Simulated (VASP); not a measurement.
# Pt (Fm-3m) in VASP: single point with PBE

Aim: the single point of Pt with PBE.

All numbers are computed with VASP 6.6.1; they aren't measurements. Logs are shortened: lines on timing, memory, paths and dates and some standing lists are left out, and cuts for length are marked.

## 1. The cell of the first run

Symmetry: Fm-3m, No. 225, cubic system. Conventional cell: a = 3.970 Å, b = 3.970 Å, c = 3.970 Å, α = 90.00°, β = 90.00°, γ = 90.00°. Pt (site symmetry m-3m) has 12 Pt at 2.81 Å within 3.7 Å.

## 2. Single point, PBE

The input, INCAR:

```
SYSTEM = Pt
PREC     = Accurate       ! precision mode
ENCUT    = 520            ! plane-wave cutoff, eV
EDIFF    = 1E-7           ! SCF threshold, eV
ISMEAR   = 0              ! smearing method
SIGMA    = 0.1            ! smearing width, eV
LREAL    = Auto         
LASPH    = .True.         ! aspherical terms in the spheres
NELM     = 60             ! most SCF steps
ALGO     = Fast           ! electronic algorithm
ISIF     = 2              ! what is computed and relaxed
LWAVE    = .False.        ! write WAVECAR
LCHARG   = .False.        ! write CHGCAR
GGA      = PE             ! functional
NBANDS   = 154            ! bands
LUSENCCL = .False.
```

The input, KPOINTS:

```
regular mesh
0
Gamma
  4 4 4
  0 0 0
```

The input, POSCAR:

```
Pt
1.0
    0.0000000000      5.9553460791      5.9553460791
    5.9553460791      0.0000000000      5.9553460791
    5.9553460791      5.9553460791      0.0000000000
Pt
27
Direct
    0.0000000000      0.0000000000      0.0000000000
    0.0000000000      0.0000000000      0.3333333333
    0.0000000000      0.0000000000      0.6666666667
    0.0000000000      0.3333333333      0.0000000000
    0.0000000000      0.3333333333      0.3333333333
    0.0000000000      0.3333333333      0.6666666667
    0.0000000000      0.6666666667      0.0000000000
    0.0000000000      0.6666666667      0.3333333333
    0.0000000000      0.6666666667      0.6666666667
    0.3333333333      0.0000000000      0.0000000000
    0.3333333333      0.0000000000      0.3333333333
    0.3333333333      0.0000000000      0.6666666667
    0.3333333333      0.3333333333      0.0000000000
    0.3333333333      0.3333333333      0.3333333333
    0.3333333333      0.3333333333      0.6666666667
    0.3333333333      0.6666666667      0.0000000000
    0.3333333333      0.6666666667      0.3333333333
    0.3333333333      0.6666666667      0.6666666667
    0.6666666667      0.0000000000      0.0000000000
    0.6666666667      0.0000000000      0.3333333333
    0.6666666667      0.0000000000      0.6666666667
    0.6666666667      0.3333333333      0.0000000000
    0.6666666667      0.3333333333      0.3333333333
    0.6666666667      0.3333333333      0.6666666667
    0.6666666667      0.6666666667      0.0000000000
    0.6666666667      0.6666666667      0.3333333333
    0.6666666667      0.6666666667      0.6666666667
```

Potentials or basis: VASP PAW PBE potentials, release 64 (Pt).

On the command line:

```
cat potpaw_PBE.64/Pt/POTCAR > POTCAR
mpirun -np 1 vasp_std > vasp.out
```

OUTCAR:

```text
SYSTEM = Pt
   PREC = Accurate
   ENCUT = 520
   EDIFF = 1E-7
   ISMEAR = 0
   LREAL = Auto
   LASPH = .True.
   NELM = 60
   ISIF = 2
   GGA = PE

 ion  position               nearest neighbor table
   1  0.000  0.000  0.000-   2 2.81   3 2.81   4 2.81   6 2.81   7 2.81   8 2.81  10 2.81  12 2.81
                            16 2.81  19 2.81  20 2.81  22 2.81
   2  0.000  0.000  0.333-   1 2.81   4 2.81   5 2.81   8 2.81  10 2.81  11 2.81  17 2.81  20 2.81
                            23 2.81  21 2.81   9 2.81   3 2.81
   3  0.000  0.000  0.667-   1 2.81   6 2.81   7 2.81   9 2.81  12 2.81  18 2.81  19 2.81  21 2.81
                            24 2.81  11 2.81   5 2.81   2 2.81
   4  0.000  0.333  0.000-   1 2.81   2 2.81   5 2.81   6 2.81  10 2.81  13 2.81  15 2.81  22 2.81
                            23 2.81   9 2.81  25 2.81   7 2.81
   5  0.000  0.333  0.333-   2 2.81   4 2.81  11 2.81  13 2.81  14 2.81  23 2.81   3 2.81   7 2.81
                            24 2.81  26 2.81   6 2.81   8 2.81
   6  0.000  0.333  0.667-   1 2.81   3 2.81   4 2.81  12 2.81  15 2.81  22 2.81  24 2.81  14 2.81
                            27 2.81   5 2.81   8 2.81   9 2.81
   7  0.000  0.667  0.000-   1 2.81   3 2.81   8 2.81   9 2.81  16 2.81  18 2.81  19 2.81  25 2.81
                            26 2.81  13 2.81   5 2.81   4 2.81
   8  0.000  0.667  0.333-   1 2.81   2 2.81   7 2.81  16 2.81  17 2.81  20 2.81  26 2.81  14 2.81
                            27 2.81   6 2.81   5 2.81   9 2.81
   9  0.000  0.667  0.667-   3 2.81   7 2.81  18 2.81  21 2.81  25 2.81  27 2.81   4 2.81   2 2.81
[... 23 lines left out ...]
  21  0.667  0.000  0.667-   3 2.81   9 2.81  19 2.81  24 2.81  25 2.81  27 2.81  23 2.81  10 2.81
                            15 2.81   2 2.81  12 2.81  20 2.81
  22  0.667  0.333  0.000-   1 2.81   4 2.81   6 2.81  19 2.81  20 2.81  23 2.81  24 2.81  14 2.81
                            27 2.81  16 2.81  25 2.81  13 2.81
  23  0.667  0.333  0.333-   2 2.81   4 2.81   5 2.81  20 2.81  22 2.81  21 2.81  25 2.81  15 2.81
                            17 2.81  24 2.81  14 2.81  26 2.81
  24  0.667  0.333  0.667-   3 2.81   6 2.81  19 2.81  21 2.81  22 2.81  13 2.81   5 2.81  18 2.81
                            15 2.81  23 2.81  26 2.81  27 2.81
  25  0.667  0.667  0.000-   7 2.81   9 2.81  19 2.81  21 2.81  26 2.81  27 2.81  10 2.81  23 2.81
                            17 2.81   4 2.81  22 2.81  16 2.81
  26  0.667  0.667  0.333-   7 2.81   8 2.81  19 2.81  20 2.81  25 2.81  11 2.81   5 2.81  18 2.81
                            23 2.81  24 2.81  17 2.81  27 2.81
  27  0.667  0.667  0.667-   9 2.81  21 2.81  25 2.81  12 2.81  16 2.81  20 2.81   8 2.81  22 2.81
                             6 2.81  24 2.81  18 2.81  26 2.81

  LATTYP: Found a face centered cubic cell.
 ALAT       =    11.9106921582

  Lattice vectors:

 A1 = (   0.0000000000,   5.9553460791,   5.9553460791)
 A2 = (   5.9553460791,   0.0000000000,   5.9553460791)
 A3 = (   5.9553460791,   5.9553460791,   0.0000000000)

Analysis of symmetry for initial positions (statically):
=====================================================================
 Subroutine PRICEL returns following result:

  LATTYP: Found a face centered cubic cell.
 ALAT       =     3.9702307190

  Lattice vectors:

 A1 = (   0.0000000000,   1.9851153595,   1.9851153595)
 A2 = (   1.9851153595,   0.0000000000,   1.9851153595)
 A3 = (   1.9851153595,   1.9851153595,   0.0000000000)

  27 primitive cells build up your supercell.

 Routine SETGRP: Setting up the symmetry group for a
 face centered cubic supercell.

 Subroutine GETGRP returns: Found 48 space group operations
 (whereof 48 operations were pure point group operations)
 out of a pool of 48 trial point group operations.

The static configuration has the point symmetry O_h .

Analysis of symmetry for dynamics (positions and initial velocities):
=====================================================================
 Subroutine PRICEL returns following result:

  LATTYP: Found a face centered cubic cell.
 ALAT       =     3.9702307190

  Lattice vectors:

 A1 = (   0.0000000000,   1.9851153595,   1.9851153595)
 A2 = (   1.9851153595,   0.0000000000,   1.9851153595)
 A3 = (   1.9851153595,   1.9851153595,   0.0000000000)

  27 primitive cells build up your supercell.

 Routine SETGRP: Setting up the symmetry group for a
 face centered cubic supercell.

 Subroutine GETGRP returns: Found 48 space group operations
 (whereof 48 operations were pure point group operations)
 out of a pool of 48 trial point group operations.

The dynamic configuration has the point symmetry O_h .

 Subroutine INISYM returns: Found 48 space group operations
 (whereof 48 operations are pure point group operations),
 and found    27 'primitive' translations

----------------------------------------------------------------------------------------

                                     Primitive cell

  volume of cell :      15.6454

  direct lattice vectors                    reciprocal lattice vectors
     0.000000000  1.985115360  1.985115360    -0.251874531  0.251874531  0.251874531
     1.985115360  0.000000000  1.985115360     0.251874531 -0.251874531  0.251874531
     1.985115360  1.985115360  0.000000000     0.251874531  0.251874531 -0.251874531

  length of vectors
     2.807377064  2.807377064  2.807377064     0.436259485  0.436259485  0.436259485

  position of ions in fractional coordinates (direct lattice)
     0.000000000  0.000000000  0.000000000

  ion indices of the primitive-cell ions
   primitive index   ion index
                 1           1

----------------------------------------------------------------------------------------

 KPOINTS: regular mesh

Automatic generation of k-mesh.
 Grid dimensions read from file:
 generate k-points for:    4    4    4

 Generating k-lattice:

  Cartesian coordinates                     Fractional coordinates (reciprocal lattice)
    -0.020989544  0.020989544  0.020989544     0.250000000  0.000000000  0.000000000
     0.020989544 -0.020989544  0.020989544     0.000000000  0.250000000  0.000000000
     0.020989544  0.020989544 -0.020989544     0.000000000  0.000000000  0.250000000

  Length of vectors
     0.036354957  0.036354957  0.036354957

  Shift w.r.t. Gamma in fractional coordinates (k-lattice)
     0.000000000  0.000000000  0.000000000

 Subroutine IBZKPT returns following result:
 ===========================================

 Found      8 irreducible k-points:

 Following reciprocal coordinates:
            Coordinates               Weight
  0.000000  0.000000  0.000000      1.000000
  0.250000  0.000000  0.000000      8.000000
  0.500000  0.000000  0.000000      4.000000
  0.250000  0.250000  0.000000      6.000000
  0.500000  0.250000  0.000000     24.000000
 -0.250000  0.250000  0.000000     12.000000
  0.500000  0.500000  0.000000      3.000000
 -0.250000  0.500000  0.250000      6.000000
   k-points           NKPTS =      8   k-points in BZ     NKDIM =      8   number of bands    NBANDS=    154
   number of dos      NEDOS =    301   number of ions     NIONS =     27
   total plane-waves  NPLWV = 262144
   dimension x,y,z NGX =    64 NGY =   64 NGZ =   64
   dimension x,y,z NGXF=   128 NGYF=  128 NGZF=  128
   ions per type =              27
   NGX,Y,Z   is equivalent  to a cutoff of  12.63, 12.63, 12.63 a.u.
   NGXF,Y,Z  is equivalent  to a cutoff of  25.27, 25.27, 25.27 a.u.
 SYSTEM =  Pt
   PREC   = accura    normal or accurate (medium, high low for compatibility)
   ISTART =      0    job   : 0-new  1-cont  2-samecut
   ICHARG =      2    charge: 1-file 2-atom 10-const
   ISPIN  =      1    spin polarized calculation?
   LNONCOLLINEAR =      F non collinear calculations
   LSORBIT =      F    spin-orbit coupling
   LASPH  =      T    aspherical Exc in radial PAW
   ENCUT  =  520.0 eV  38.22 Ry    6.18 a.u.  15.66 15.66 15.66*2*pi/ulx,y,z
   NELM   =     60;   NELMIN=  2; NELMDL= -5     # of ELM steps
   EDIFF  = 0.1E-06   stopping-criterion for ELM
   LREAL  =      T    real-space projection
   EDIFFG = 0.1E-05   stopping-criterion for IOM
   NSW    =      0    number of steps for IOM
   IBRION =     -1    ionic relax: 0-MD 1-quasi-New 2-CG
   NFREE  =      0    steps in history (QN), initial steepest desc. (CG)
   ISIF   =      2    stress and relaxation
   ISYM   =      2    0-nonsym 1-usesym 2-fastsym
   POTIM  = 0.5000    time-step for ionic-motion
   TEBEG  =    0.0;   TEEND  =   0.0 temperature during run
   PSTRESS=    0.0 pullay stress
   NELECT =     270.0000    total number of electrons
   NUPDOWN=      -1.0000    fix difference up-down
   EMIN   =  10.00;   EMAX   =-10.00  energy-range for DOS
   EFERMI =   0.00;   METHOD = LEGACY
   ISMEAR =     0;   SIGMA  =   0.10  broadening in eV -4-tet -1-fermi 0-gaus
   EFERMI_NEDOS =   21; number of points for ismear=-14 and -15
   IALGO  =     68    algorithm
   IMIX   =      4    mixing-type and parameters
     AMIX     =   0.40;   BMIX     =  1.00
     AMIX_MAG =   1.60;   BMIX_MAG =  1.00
  volume/ion in A,a.u.               =      15.65       105.58
  Fermi-wavevector in a.u.,A,eV,Ry     =   1.410195  2.664882 27.057214  1.988649
  Thomas-Fermi vector in A             =   2.532173
   LORBIT       =      0    0 simple, 1 ext, 2 COOP (PROOUT), +10 PAW based schemes
   GGA     = PE    functional components
   LHFCALC =     F    Hartree Fock is set to
   AEXX    =    0.0000 exact exchange contribution
   IVDW    =     0    specifies the selected vdW correction
   LEPSILON=     F    determine dielectric tensor
   LRPA    =     F    only Hartree local field effects (RPA)
 non-spin polarized calculation
 RMM-DIIS sequential band-by-band and
 Gauss-broadening in eV      SIGMA  =   0.10
  energy-cutoff  :      520.00
  volume of cell :      422.43
 maximum number of plane-waves:     11414
 NGX is ok and might be reduce to    64

 number of electron     270.0000004 magnetization

 Free energy of the ion-electron system (eV)
  ---------------------------------------------------
  ext. energy  EPLUGINS =         0.00000000
  ---------------------------------------------------
  free energy    TOTEN  =      -164.88222557 eV

  energy without entropy =     -164.59249660  energy(sigma->0) =     -164.73736109

 E-fermi :  10.5902     XC(G=0): -13.2688

 val. band max:       10.5872823864   @ k =  -0.2500   0.2500   0.0000
 cond. band min:      10.5907022777   @ k =  -0.2500   0.5000   0.2500
 fundamental gap:      0.0034198913
 Fermi energy:        10.5902477752

 k-point     1 :       0.0000    0.0000    0.0000
  band No.  band energies     occupation
      1       0.7624      2.00000
      2       3.4341      2.00000
      3       3.4341      2.00000
      4       3.4341      2.00000
      5       3.4341      2.00000
      6       3.4341      2.00000
[... 1189 lines left out ...]
    146      12.5826      0.00000
    147      12.5826      0.00000
 [bands above 147 left out]

------------------------ aborting loop because EDIFF is reached ----------------------------------------

  FORCE on cell =-STRESS in cart. coord.  units (eV):
  Direction    XX          YY          ZZ          XY          YZ          ZX
  --------------------------------------------------------------------------------------
  -------------------------------------------------------------------------------------
  Total       -1.0032293     -1.0032293     -1.0032293      0.0000000     -0.0000000      0.0000000
  in kB       -3.8050450     -3.8050450     -3.8050450      0.0000000     -0.0000000      0.0000000
  external PRESSURE =      -3.8050450 kB  Pullay stress =       0.0000000 kB

 VOLUME and BASIS-vectors are now :
 -----------------------------------------------------------------------------
  energy-cutoff  :      520.00
  volume of cell :      422.43
      direct lattice vectors                 reciprocal lattice vectors
     0.000000000  5.955346079  5.955346079    -0.083958177  0.083958177  0.083958177
     5.955346079  0.000000000  5.955346079     0.083958177 -0.083958177  0.083958177
     5.955346079  5.955346079  0.000000000     0.083958177  0.083958177 -0.083958177

 POSITION                                       TOTAL-FORCE (eV/Angst)
 -----------------------------------------------------------------------------------
      0.00000      0.00000      0.00000        -0.000000     -0.000000     -0.000000
      1.98512      1.98512      0.00000        -0.000000      0.000000     -0.000000
      3.97023      3.97023      0.00000        -0.000000     -0.000000      0.000000
      1.98512      0.00000      1.98512         0.000000      0.000000     -0.000000
      3.97023      1.98512      1.98512         0.000000      0.000000     -0.000000
      5.95535      3.97023      1.98512         0.000000      0.000000     -0.000000
[... 19 lines left out ...]
      5.95535      5.95535      7.94046         0.000000      0.000000     -0.000000
      7.94046      7.94046      7.94046         0.000000      0.000000     -0.000000
 -----------------------------------------------------------------------------------
    total drift:                                0.000000      0.000000     -0.000000

  FREE ENERGIE OF THE ION-ELECTRON SYSTEM (eV)
  ---------------------------------------------------
  free  energy   TOTEN  =      -164.8822255659 eV

  energy  without entropy=     -164.5924966043  energy(sigma->0) =     -164.73736109
```

Wall time 6.2 min (1 × NVIDIA H100 80GB with 1 thread of Intel Xeon Platinum 8481C at 2.70GHz (Sapphire Rapids), shared host); peak memory 1.6 GiB.

Results:

```yaml
Free_energy: -164.8822 eV
Pressure: -0.4 GPa
Band_gap_on_the_k_mesh: zero (bands 135 and 136 overlap by 0.75 eV)
```

Caveat: spin-orbit coupling is left out, which moves the levels of the heavy elements.
